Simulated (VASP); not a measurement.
# SiS2 (P-3m1) in VASP: G0W0 quasiparticle levels with r2SCAN

Aim: the G0W0 quasiparticle levels of SiS2 with r2SCAN.

All numbers are computed with VASP 6.6.1; they aren't measurements. Logs are shortened: lines on timing, memory, paths and dates and some standing lists are left out, and cuts for length are marked.

**1. The cell of the first run**

It takes space group P-3m1 (No. 164, trigonal). The conventional cell has a = 3.281 Å, b = 3.281 Å, c = 5.893 Å, α = 90.00°, β = 90.00°, γ = 120.00°. Si (site symmetry -3m) has 6 S at 2.31 Å within 3.0 Å. Within 3.0 Å of S (site symmetry 3m) lie 3 Si at 2.31 Å.

**2. G0W0 quasiparticle levels, r2SCAN**

File POSCAR:

```
SiS2
1.0
    3.2811377179      0.0000000000      0.0000000000
   -1.6405688589      2.8415486170      0.0000000000
    0.0000000000      0.0000000000      5.8925371355
Si S
1 2
Direct
    0.0000000000      0.0000000000      0.0000000000
    0.3333333333      0.6666666667      0.2228893843
    0.6666666667      0.3333333333      0.7771106157
```

File INCAR.step1:

```
SYSTEM = SiS2
PREC     = Accurate       ! precision mode
ENCUT    = 500            ! plane-wave cutoff, eV
EDIFF    = 1E-8           ! SCF threshold, eV
ISMEAR   = 0              ! smearing method
SIGMA    = 0.01           ! smearing width, eV
LREAL    = .False.        ! projectors in reciprocal space
LASPH    = .True.         ! aspherical terms in the spheres
NELM     = 60             ! most SCF steps
ALGO     = Normal         ! electronic algorithm
LWAVE    = .True.         ! write WAVECAR
LCHARG   = .False.        ! write CHGCAR
METAGGA  = R2SCAN         ! meta-GGA
LMIXTAU  = .True.
```

File INCAR.step2:

```
SYSTEM = SiS2
PREC     = Accurate       ! precision mode
ENCUT    = 500            ! plane-wave cutoff, eV
EDIFF    = 1E-8           ! SCF threshold, eV
ISMEAR   = 0              ! smearing method
SIGMA    = 0.01           ! smearing width, eV
LREAL    = .False.        ! projectors in reciprocal space
LASPH    = .True.         ! aspherical terms in the spheres
NELM     = 1              ! most SCF steps
ALGO     = Exact          ! electronic algorithm
LWAVE    = .True.         ! write WAVECAR
LCHARG   = .False.        ! write CHGCAR
METAGGA  = R2SCAN         ! meta-GGA
LMIXTAU  = .True.       
NBANDS   = 81             ! bands
LOPTICS  = .True.         ! frequency-dependent dielectric function
ISTART   = 1
```

File INCAR.step3:

```
SYSTEM = SiS2
PREC     = Accurate       ! precision mode
ENCUT    = 500            ! plane-wave cutoff, eV
EDIFF    = 1E-8           ! SCF threshold, eV
ISMEAR   = 0              ! smearing method
SIGMA    = 0.01           ! smearing width, eV
LREAL    = .False.        ! projectors in reciprocal space
LASPH    = .True.         ! aspherical terms in the spheres
ALGO     = EVGW0          ! electronic algorithm
LWAVE    = .False.        ! write WAVECAR
LCHARG   = .False.        ! write CHGCAR
METAGGA  = R2SCAN         ! meta-GGA
LMIXTAU  = .True.       
NELMGW   = 1            
NBANDS   = 81             ! bands
ENCUTGW  = 150.0          ! cutoff of the response function
NOMEGA   = 96             ! frequency points
PRECFOCK = Fast         
ISTART   = 1            
NBANDSGW = 16           
OMEGAMAX = 20
```

File KPOINTS:

```
regular mesh
0
Gamma
  6 6 2
  0 0 0
```

Potentials or basis: VASP PAW PBE potentials, release 64 (Si_GW, S_GW).

On the command line:

```
$ cat potpaw_PBE.64/Si_GW/POTCAR potpaw_PBE.64/S_GW/POTCAR > POTCAR
$ cp INCAR.step1 INCAR
$ mpirun -np 1 vasp_std > vasp.out
$ cp INCAR.step2 INCAR
$ mpirun -np 1 vasp_std > vasp.out
$ cp INCAR.step3 INCAR
$ mpirun -np 1 vasp_std > vasp.out
```

OUTCAR:

```text
SYSTEM = SiS2
   PREC = Accurate
   ENCUT = 500
   EDIFF = 1E-8
   ISMEAR = 0
   LREAL = .False.
   LASPH = .True.
   METAGGA = R2SCAN
   NELMGW = 1
   ENCUTGW = 150.0
   PRECFOCK = Fast
   ISTART = 1

 ion  position               nearest neighbor table
   1  0.000  0.000  0.000-   2 2.31   3 2.31   2 2.31   3 2.31   3 2.31   2 2.31
   2  0.333  0.667  0.223-   1 2.31   1 2.31   1 2.31
   3  0.667  0.333  0.777-   1 2.31   1 2.31   1 2.31

  LATTYP: Found a hexagonal cell.
 ALAT       =     3.2811377179
 C/A-ratio  =     1.7958822951

  Lattice vectors:

 A1 = (   3.2811377179,   0.0000000000,   0.0000000000)
 A2 = (  -1.6405688589,   2.8415486170,   0.0000000000)
 A3 = (   0.0000000000,   0.0000000000,   5.8925371355)

Analysis of symmetry for initial positions (statically):
=====================================================================
 Subroutine PRICEL returns:
 Original cell was already a primitive cell.

 Routine SETGRP: Setting up the symmetry group for a
 hexagonal supercell.

 Subroutine GETGRP returns: Found 12 space group operations
 (whereof 12 operations were pure point group operations)
 out of a pool of 24 trial point group operations.

The static configuration has the point symmetry D_3d.

Analysis of symmetry for dynamics (positions and initial velocities):
=====================================================================
 Subroutine PRICEL returns:
 Original cell was already a primitive cell.

 Routine SETGRP: Setting up the symmetry group for a
 hexagonal supercell.

 Subroutine GETGRP returns: Found 12 space group operations
 (whereof 12 operations were pure point group operations)
 out of a pool of 24 trial point group operations.

The dynamic configuration has the point symmetry D_3d.

 Subroutine INISYM returns: Found 12 space group operations
 (whereof 12 operations are pure point group operations),
 and found     1 'primitive' translations

----------------------------------------------------------------------------------------

                                     Primitive cell

  volume of cell :      54.9391

[... 56 lines left out ...]
  0.333333  0.000000  0.500000      6.000000
  0.500000  0.000000  0.500000      3.000000
  0.166667  0.166667  0.500000      6.000000
  0.333333  0.166667  0.500000     12.000000
  0.333333  0.333333  0.500000      2.000000
   k-points           NKPTS =     14   k-points in BZ     NKDIM =     72   number of bands    NBANDS=     81
   number of dos      NEDOS =    301   number of ions     NIONS =      3
   total plane-waves  NPLWV =  27648
   dimension x,y,z NGX =    24 NGY =   24 NGZ =   48
   dimension x,y,z NGXF=    48 NGYF=   48 NGZF=   96
   ions per type =               1   2
   NGX,Y,Z   is equivalent  to a cutoff of  12.16, 12.16, 13.54 a.u.
   NGXF,Y,Z  is equivalent  to a cutoff of  24.32, 24.32, 27.08 a.u.
 SYSTEM =  SiS2
   PREC   = accura    normal or accurate (medium, high low for compatibility)
   ISTART =      1    job   : 0-new  1-cont  2-samecut
   ICHARG =      0    charge: 1-file 2-atom 10-const
   ISPIN  =      1    spin polarized calculation?
   LNONCOLLINEAR =      F non collinear calculations
   LSORBIT =      F    spin-orbit coupling
   LASPH  =      T    aspherical Exc in radial PAW
   ENCUT  =  500.0 eV  36.75 Ry    6.06 a.u.   5.98  5.98 10.74*2*pi/ulx,y,z
   NELM   =     60;   NELMIN=  2; NELMDL=  0     # of ELM steps
   EDIFF  = 0.1E-07   stopping-criterion for ELM
   LREAL  =      F    real-space projection
   EDIFFG = 0.1E-06   stopping-criterion for IOM
   NSW    =      0    number of steps for IOM
   IBRION =     -1    ionic relax: 0-MD 1-quasi-New 2-CG
   NFREE  =      0    steps in history (QN), initial steepest desc. (CG)
   ISIF   =      0    stress and relaxation
   ISYM   =      3    0-nonsym 1-usesym 2-fastsym
   POTIM  = 0.5000    time-step for ionic-motion
   TEBEG  =    0.0;   TEEND  =   0.0 temperature during run
   PSTRESS=    0.0 pullay stress
   NELECT =      16.0000    total number of electrons
   NUPDOWN=      -1.0000    fix difference up-down
   EMIN   =  10.00;   EMAX   =-10.00  energy-range for DOS
   EFERMI =   0.00;   METHOD = LEGACY
   ISMEAR =     0;   SIGMA  =   0.01  broadening in eV -4-tet -1-fermi 0-gaus
   EFERMI_NEDOS =   21; number of points for ismear=-14 and -15
   IALGO  =     38    algorithm
   IMIX   =      4    mixing-type and parameters
     AMIX     =   0.40;   BMIX     =  1.00
     AMIX_MAG =   1.60;   BMIX_MAG =  1.00
  volume/ion in A,a.u.               =      18.31       123.58
  Fermi-wavevector in a.u.,A,eV,Ry     =   1.085144  2.050626 16.021382  1.177538
  Thomas-Fermi vector in A             =   2.221251
   LORBIT       =      0    0 simple, 1 ext, 2 COOP (PROOUT), +10 PAW based schemes
   METAGGA = R2SCAN    functional components
   LHFCALC =     T    Hartree Fock is set to
   PRECFOCK=fast      Normal, Fast or Accurate (Low or Medium for compatibility)
   ENCUT4O =  -1.0   cutoff for four orbital integrals eV
   NKREDX  =     1    reduce k-point grid by
   NKREDY  =     1    reduce k-point grid by
   NKREDZ  =     1    reduce k-point grid by
   AEXX    =    1.0000 exact exchange contribution
   HFSCREEN=    0.0000 screening length (either q_TF or 0.3 A-1)
   HFSCREENC=   0.0000 screening length for correlation (either q_TF or 0.3 A-1)
   ENCUTFOCK=  -1.0 apply spherical cutoff to Coloumb kernel
   IVDW    =     0    specifies the selected vdW correction
   LEPSILON=     F    determine dielectric tensor
   LRPA    =     F    only Hartree local field effects (RPA)
   LRPAFORCE           =     F    calculate RPA forces
   ENCUTGW             = 150.0    cutoff for response function in eV
   ENCUTGWSOFT         = 120.0    soft cutoff for Coulomb kernel in GW response function in eV
   ENCUTLF             =  -1.0    cutoff for local field effects
   NELMGW              =     1    number of iterations in solving QP/BSE equation
   NELMHF              =     1    number of iterations in the inner HF iteration
   NKREDLFX            =     1    NKREDLFY  =   1   NKREDLFZ  =   1
 non-spin polarized calculation
 Gauss-broadening in eV      SIGMA  =   0.01
  energy-cutoff  :      500.00
  volume of cell :       54.94
 maximum number of plane-waves:      1404
 NGX is ok and might be reduce to    24
  NGX = 14; NGY = 14; NGZ = 28
   NGX = 11   NGY = 11   NGZ = 21
 maximum number of plane-waves:       245
 NGX is ok and might be reduce to    14

 QP shifts <psi_nk| G(iteration)W_0 |psi_nk>: iteration 1
 for sc-GW calculations column KS-energies equals QP-energies in previous step
 and V_xc(KS)=  KS-energies - (<T + V_ion + V_H > + <T+V_H+V_ion>^1  + <V_x>^1)

 k-point   1 :       0.0000    0.0000    0.0000
  band No.  KS-energies  QP-energies   sigma(KS)   V_xc(KS)     V^pw_x(r,r')   Z            occupation Imag(sigma)

      1     -11.4928     -11.3191     -13.3675     -13.6258     -21.4593       0.6724       2.0000       1.5767
      2      -8.5512      -8.3799     -14.0313     -14.2782     -21.4174       0.6937       2.0000       1.1490
      3      -1.5380      -2.0220     -12.6914     -12.0545     -16.8715       0.7599       2.0000       0.3982
      4       4.0750       3.8274     -14.1907     -13.8724     -16.1175       0.7779       2.0000       0.0385
      5       4.0750       3.8274     -14.1907     -13.8724     -16.1175       0.7779       2.0000       0.0385
      6       4.2005       3.8669     -14.1899     -13.7636     -16.1624       0.7824       2.0000       0.0366
[... 255 lines left out ...]
      2      -7.7936      -7.6347     -14.4020     -14.6300     -21.4611       0.6969       2.0000       0.9855
      3      -3.8179      -4.2218     -12.9317     -12.3774     -17.3321       0.7287       2.0000       0.3757
      4      -0.5782      -0.9747     -12.9687     -12.4449     -16.5208       0.7569       2.0000       0.2490
      5      -0.5782      -0.9747     -12.9687     -12.4449     -16.5208       0.7569       2.0000       0.2490
      6      -0.0628      -0.4737     -13.0806     -12.5306     -16.4021       0.7472       2.0000       0.1668
[... 8 lines left out ...]
     15      14.9465      15.4133     -10.1388     -10.7343      -5.0507       0.7838       0.0000      -0.1747
     16      15.3409      15.7409      -9.8383     -10.3474      -4.8348       0.7858       0.0000      -0.2198
```

OUTCAR.step1:

```text
SYSTEM = SiS2
   PREC = Accurate
   ENCUT = 500
   EDIFF = 1E-8
   ISMEAR = 0
   LREAL = .False.
   LASPH = .True.
   NELM = 60
[... 421 lines left out ...]
      0.00000      0.00000      0.00000        -0.000000     -0.000000      0.000000
     -0.00000      1.89437      1.31338         0.000000     -0.000000     -0.078800
      1.64057      0.94718      4.57915         0.000000      0.000000      0.078800
 -----------------------------------------------------------------------------------
    total drift:                               -0.000000      0.000000     -0.000000

  FREE ENERGIE OF THE ION-ELECTRON SYSTEM (eV)
  ---------------------------------------------------
  free  energy   TOTEN  =       -26.6446171459 eV

  energy  without entropy=      -26.6446171459  energy(sigma->0) =      -26.64461715
```

OUTCAR.step2:

```text
SYSTEM = SiS2
   PREC = Accurate
   ENCUT = 500
   EDIFF = 1E-8
[... 871 lines left out ...]
  --------------------------------------------------------------------------------------------------------------
     0.00000     7.89625     7.89625     5.89280     0.00000    -0.00000    -0.00000
     0.97675     8.08885     8.08885     5.98160     0.00000    -0.00000    -0.00000
     1.95350     8.79687     8.79687     6.28387     0.00000    -0.00000    -0.00000
     2.93025    10.33833    10.33833     7.01281     0.00000     0.00000    -0.00000
     3.90700    14.12208    14.12208     8.21729     0.00000     0.00000    -0.00000
     4.88375    20.32088    20.32088     8.55658     0.00000    -0.00000    -0.00000
[... 92 lines left out ...]
    95.72146     0.95663     0.95663     0.95742    -0.00000     0.00000     0.00000
    96.69821     0.95755     0.95755     0.95832    -0.00000     0.00000     0.00000
```

Wall time 4 min (1 thread of Intel Xeon 6975P-C (Granite Rapids), shared host); peak memory 0.81 GiB.

What came out:

```yaml
Quasiparticle_gap: 2.58 eV
Least_direct_quasiparticle_gap: 3.18 eV
Band_gap_of_the_starting_levels_on_the_mesh: 1.75 eV
Least_direct_gap_of_the_starting_levels_on_the_mesh: 2.33 eV
```

Caveat: the k points lie up to 0.53 Å⁻¹ apart; bands, screening cutoff and mesh are small and nothing is extrapolated, so the quasiparticle values aren't converged.
